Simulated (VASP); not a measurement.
# Fe (P6_3/mmc) in VASP: single point with PBEsol

Aim: the single point of Fe with PBEsol.

All numbers are computed with VASP 6.6.1; they aren't measurements. Logs are shortened: lines on timing, memory, paths and dates and some standing lists are left out, and cuts for length are marked.

### 1 The cell of the first run

It takes space group P6_3/mmc (No. 194, hexagonal). Conventional cell: a = 2.329 Å, b = 2.329 Å, c = 3.679 Å, α = 90.00°, β = 90.00°, γ = 120.00°. Fe (site symmetry -6m2) has 12 Fe at 2.28 to 2.33 Å within 3.0 Å.

This isn't the form of Fe at room conditions, which is bcc.

### 2 Single point, PBEsol, collinear spin, antiferromagnetic start (8.64 Å³/atom)

The input, INCAR:

```
SYSTEM = Fe
ALGO = Normal
EDIFF = 1E-6
ENCUT = 690
GGA = PS
GGA_COMPAT = .FALSE.
ISIF = 2
ISMEAR = -1
ISPIN = 2
LASPH = .TRUE.
LCHARG = .FALSE.
LMAXMIX = 4
LORBIT = 11
LREAL = .FALSE.
LWAVE = .FALSE.
MAGMOM = 2.5 -2.5
NBANDS = 27
NELM = 200
PREC = Accurate
SIGMA = 0.05
```

The input, KPOINTS:

```
k-points
0
G
  17 17 9
  0 0 0
```

The input, POSCAR:

```
Fe
1.0
    2.3286820239      0.0000000000      0.0000000000
   -1.1643410120      2.0166977900      0.0000000000
    0.0000000000      0.0000000000      3.6787787287
Fe
2
Direct
    0.3333333333      0.6666666667      0.2500000000
    0.6666666667      0.3333333333      0.7500000000
```

Potentials or basis: VASP PAW PBE potentials, release 64 (Fe_sv).

Command:

```console
$ cat potpaw_PBE.64/Fe_sv/POTCAR > POTCAR
$ mpirun -np 1 vasp_std > vasp.out
```

OUTCAR:

```text
SYSTEM = Fe
   EDIFF = 1E-6
   ENCUT = 690
   GGA = PS
   ISIF = 2
   ISMEAR = -1
   ISPIN = 2
   LASPH = .TRUE.
   LORBIT = 11
   LREAL = .FALSE.
   NELM = 200
   PREC = Accurate

 ion  position               nearest neighbor table
   1  0.333  0.667  0.250-   2 2.28   2 2.28   2 2.28   2 2.28   2 2.28   2 2.28
   2  0.667  0.333  0.750-   1 2.28   1 2.28   1 2.28   1 2.28   1 2.28   1 2.28

  LATTYP: Found a hexagonal cell.
 ALAT       =     2.3286820239
 C/A-ratio  =     1.5797685948

  Lattice vectors:

 A1 = (   2.3286820239,   0.0000000000,   0.0000000000)
 A2 = (  -1.1643410120,   2.0166977900,   0.0000000000)
 A3 = (   0.0000000000,   0.0000000000,   3.6787787287)

Analysis of symmetry for initial positions (statically):
=====================================================================
 Subroutine PRICEL returns:
 Original cell was already a primitive cell.

 Routine SETGRP: Setting up the symmetry group for a
 hexagonal supercell.

 Subroutine GETGRP returns: Found 24 space group operations
 (whereof 12 operations were pure point group operations)
 out of a pool of 24 trial point group operations.

The static configuration has the point symmetry D_3d.
 The point group associated with its full space group is D_6h.

Analysis of symmetry for dynamics (positions and initial velocities):
=====================================================================
 Subroutine PRICEL returns:
 Original cell was already a primitive cell.

 Routine SETGRP: Setting up the symmetry group for a
 hexagonal supercell.

 Subroutine GETGRP returns: Found 24 space group operations
 (whereof 12 operations were pure point group operations)
 out of a pool of 24 trial point group operations.

The dynamic configuration has the point symmetry D_3d.
 The point group associated with its full space group is D_6h.

Analysis of structural, dynamic, and magnetic symmetry:
=====================================================================
 Subroutine PRICEL returns:
 Original cell was already a primitive cell.

 Routine SETGRP: Setting up the symmetry group for a
 hexagonal supercell.

 Subroutine GETGRP returns: Found 24 space group operations
 (whereof 12 operations were pure point group operations)
 out of a pool of 24 trial point group operations.

The overall configuration has the point symmetry D_3d.
 The point group associated with its full space group is D_6h.

 Subroutine INISYM returns: Found 24 space group operations
 (whereof 12 operations are pure point group operations),
 and found     1 'primitive' translations

----------------------------------------------------------------------------------------

                                     Primitive cell
[... 112 lines left out ...]
  volume/ion in A,a.u.               =       8.64        58.29
  Fermi-wavevector in a.u.,A,eV,Ry     =   2.010512  3.799316 54.996887  4.042157
  Thomas-Fermi vector in A             =   3.023481
   LORBIT       =     11    0 simple, 1 ext, 2 COOP (PROOUT), +10 PAW based schemes
   GGA     = PS    functional components
   LHFCALC =     F    Hartree Fock is set to
   AEXX    =    0.0000 exact exchange contribution
   IVDW    =     0    specifies the selected vdW correction
   LEPSILON=     F    determine dielectric tensor
   LRPA    =     F    only Hartree local field effects (RPA)
 spin polarized calculation
  energy-cutoff  :      690.00
  volume of cell :       17.28
 maximum number of plane-waves:       728
 NGX is ok and might be reduce to    20

 number of electron      31.9999996 magnetization      -0.0000000

 number of electron      31.9999996 magnetization       0.0000000

 Free energy of the ion-electron system (eV)
  ---------------------------------------------------
  ext. energy  EPLUGINS =         0.00000000
  ---------------------------------------------------
  free energy    TOTEN  =       -17.79247191 eV

  energy without entropy =      -17.77516891  energy(sigma->0) =      -17.78382041

 E-fermi :  16.9914     XC(G=0): -15.7407

 val. band max:       16.9911379194   @ k =   0.2941   0.0000   0.0000
 cond. band min:      17.0002942700   @ k =   0.2941   0.0000   0.2222
 fundamental gap:      0.0091563506
 Fermi energy:        16.9914089263

 spin component 1

 k-point     1 :       0.0000    0.0000    0.0000
  band No.  band energies     occupation
      1     -70.3013      1.00000
      2     -70.0339      1.00000
      3     -36.9699      1.00000
      4     -36.0311      1.00000
      5     -36.0311      1.00000
      6     -35.8685      1.00000
[... 709 lines left out ...]
     26      42.5792      0.00000
     27      43.5072      0.00000

 [... further k-points ...]

 spin component 2

 k-point     1 :       0.0000    0.0000    0.0000
  band No.  band energies     occupation
      1     -70.3013      1.00000
      2     -70.0339      1.00000
      3     -36.9699      1.00000
      4     -36.0311      1.00000
      5     -36.0311      1.00000
      6     -35.8685      1.00000
[... 709 lines left out ...]
     26      42.5792      0.00000
     27      43.5072      0.00000

 [... further k-points ...]
[... 5 lines left out ...]
  --------------------------------------------------------------------------------------
  -------------------------------------------------------------------------------------
  Total        5.5918290      5.5918290      5.8487040     -0.0000000      0.0000000     -0.0000000
  in kB      518.5728644    518.5728644    542.3948354     -0.0000000      0.0000000     -0.0000000
  external PRESSURE =     526.5135214 kB  Pullay stress =       0.0000000 kB

 VOLUME and BASIS-vectors are now :
 -----------------------------------------------------------------------------
  energy-cutoff  :      690.00
  volume of cell :       17.28
      direct lattice vectors                 reciprocal lattice vectors
     2.328682024  0.000000000  0.000000000     0.429427457  0.247930058  0.000000000
    -1.164341012  2.016697790  0.000000000     0.000000000  0.495860116  0.000000000
     0.000000000  0.000000000  3.678778729     0.000000000  0.000000000  0.271829342

 POSITION                                       TOTAL-FORCE (eV/Angst)
 -----------------------------------------------------------------------------------
     -0.00000      1.34447      0.91969         0.000000     -0.000000      0.000000
      1.16434      0.67223      2.75908        -0.000000      0.000000      0.000000
 -----------------------------------------------------------------------------------
    total drift:                               -0.000000      0.000000     -0.000000

  FREE ENERGIE OF THE ION-ELECTRON SYSTEM (eV)
  ---------------------------------------------------
  free  energy   TOTEN  =       -17.7924719057 eV

  energy  without entropy=      -17.7751689147  energy(sigma->0) =      -17.78382041

 total charge

# of ion       s       p       d       tot
------------------------------------------
    1        2.243   6.093   5.619  13.956
    2        2.243   6.093   5.619  13.956
--------------------------------------------------
tot          4.487  12.185  11.239  27.911

 magnetization (x)

# of ion       s       p       d       tot
------------------------------------------
    1        0.000   0.000   0.001   0.001
    2       -0.000  -0.000  -0.001  -0.001
--------------------------------------------------
tot          0.000   0.000   0.000   0.000
```

It took 2.9 min on 1 thread of Intel Xeon Platinum 8488C (Sapphire Rapids), shared host; peak memory 0.26 GiB.

Results:

```
Free energy                                           : -17.7925 eV
Pressure                                              : 52.7 GPa
Band gap on the k mesh                                : zero (filled and empty bands overlap)
Net moment                                            : 0.00 μB per cell
Valence electrons inside the program's atomic spheres : Fe 13.96
```

Stress tensor (GPa, compression positive):
```
51.86  0.00  0.00
 0.00 51.86  0.00
 0.00  0.00 54.24
```

Caveat: the cell stands under pressure; the moments typed at the start vanished in this run; the PAW data sets were made with another functional, which shifts forces and pressure a little.
